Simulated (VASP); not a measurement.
MgAl12: single point with PBE

System: MgAl12, a slab with vacuum.

```xyz
13
Lattice="5.7143 0.0000 0.0000 0.0000 5.7143 0.0000 0.0000 0.0000 19.6750" Properties=species:S:1:pos:R:3 pbc="T T T"
Al    1.4286    1.4286    4.0000
Al    1.4286    4.2857    4.0000
Al    4.2857    1.4286    4.0000
Al    4.2857    4.2857    4.0000
Al    0.0000    0.0000    6.0850
Al    0.0000    2.8572    6.0850
Al    2.8572    0.0000    6.0850
Al    2.8572    2.8572    6.0850
Al    1.2949    1.3791    8.1071
Al    1.2949    4.3352    8.1071
Al    4.1985    1.4170    8.2207
Al    4.1985    4.2973    8.2207
Mg    2.3810    2.8572   10.1999
```

```json
{
 "Program": "VASP 6.6.1",
 "Task": "single point",
 "Functional": "PBE",
 "Potentials or basis": "VASP PAW PBE potentials, release 64 (Al, Mg)",
 "Cutoff": "520 eV",
 "k mesh": "5 × 5 × 1",
 "Occupations": "gaussian, width 0.1 eV",
 "Spin": "no spin polarisation",
 "Dipole correction": "yes",
 "Further INCAR settings": "ALGO = Normal; EDIFF = 1e-06; NBANDS = 31"
}
```

```
Largest force          : 0.354 eV/Å
Band gap on the k mesh : zero (bands 19 and 20 overlap by 0.77 eV)
```

Forces in eV/Å, atoms in the order of the input:
```
Al  -0.019 -0.030  0.025
Al  -0.019  0.030  0.025
Al   0.044 -0.040 -0.041
Al   0.044  0.040 -0.041
Al  -0.229  0.000 -0.207
Al  -0.180  0.000  0.000
Al   0.038  0.000  0.020
Al  -0.024  0.000  0.229
Al  -0.001  0.004  0.000
Al  -0.001 -0.004  0.000
Al  -0.004 -0.001 -0.001
Al  -0.004  0.001 -0.001
Mg   0.354  0.000 -0.009
```

Levels at points of the mesh, in eV from the Fermi level:
```tsv
k point	band 17	band 18	band 19	band 20	band 21	band 22
(0.00, 0.00, 0.00)	-0.93	-0.74	-0.60	-0.30	-0.24	-0.22
```

Run time: 11 min on 1 thread of Intel Xeon 8259CL, on a shared host, peak memory 0.61 GiB.
